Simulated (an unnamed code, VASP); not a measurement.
# Two plane-wave programs on BaO

The input INCAR:

```
SYSTEM = BaO
PREC = Accurate
ENCUT = 600
EDIFF = 1E-6
ISMEAR = -1
SIGMA = 0.05
LREAL = .FALSE.
LASPH = .TRUE.
NELM = 120
ALGO = Normal
ISIF = 2
LWAVE = .FALSE.
LCHARG = .FALSE.
GGA = CA
NBANDS = 15
GGA_COMPAT = .FALSE.
```

Contents of KPOINTS:

```
regular mesh
0
G
  8 8 8
  0 0 0
```

File POSCAR:

```
BaO
1.0
    0.0000000000      2.7861883605      2.7861883605
    2.7861883605      0.0000000000      2.7861883605
    2.7861883605      2.7861883605      0.0000000000
Ba O
1 1
Direct
    0.0000000000      0.0000000000      0.0000000000
    0.5000000000      0.5000000000      0.5000000000
```

The input input.yaml:

```yaml
crystal:
  lattice:
    - [0.0, 2.7861883605, 2.7861883605]
    - [2.7861883605, 0.0, 2.7861883605]
    - [2.7861883605, 2.7861883605, 0.0]
  atoms:
    - { symbol: Ba, position: [0.0, 0.0, 0.0] }
    - { symbol: O, position: [0.5, 0.5, 0.5] }
hamiltonian:
  xc: lda
  pseudopotentials: { kind: paw }
kpoints:
  mp_grid: { grid: [8, 8, 8] }
scf:
  occupations: { method: fermi_dirac, width: 0.05 }
output:
  forces: true
  stress: true
  eigenvalues: true
```

Alike in both runs: task single point; functional LDA; k mesh 8 × 8 × 8; occupations fermi-dirac, width 0.05 eV; no spin polarisation.

|  | VASP | unnamed code |
| --- | --- | --- |
| version | VASP 6.6.1 | unnamed code |
| potentials or method | VASP PAW LDA potentials, release 64 (Ba_sv, O) | unnamed-code PAW |
| plane-wave cutoff (eV) | 600 | 420 |
| valence electrons in the cell | 16 | 16 |

The unnamed code gave:

| Quantity | Value |
| --- | --- |
| gap on the k mesh at the Fermi level (eV) | 1.97 |
| least direct gap on the mesh (eV) | 1.97 |
| pressure (GPa) | -5.5 |

Problem. What did VASP give for the same quantities?

Solution. gap on the k mesh at the Fermi level (eV): 1.89; least direct gap on the mesh (eV): 1.89; pressure (GPa): -3.9.

LDA's correlation is that of Perdew and Zunger in VASP and of Perdew and Wang (1992) in the unnamed code.

Neither program's run includes spin-orbit coupling.

Cost of the runs:

|  | VASP | unnamed code |
| --- | --- | --- |
| wall time | not given | 1.2 s |
| run on | 1 core | 2 threads |
| processor | Intel Xeon 6975P-C (Granite Rapids) | AMD EPYC 7R43 (Zen 3) |
| launch command | `mpirun -np 1 vasp_std > vasp.out` | `dft run input.yaml --threads 2 --pin off --max-ram 5632MiB --backend cpu --events-out ev --progress --plain --runs-dir out` |

Each time is that of a single run on a host shared with other jobs, which can slow it. A time includes anything else that the run computed. The unnamed code was a development build.
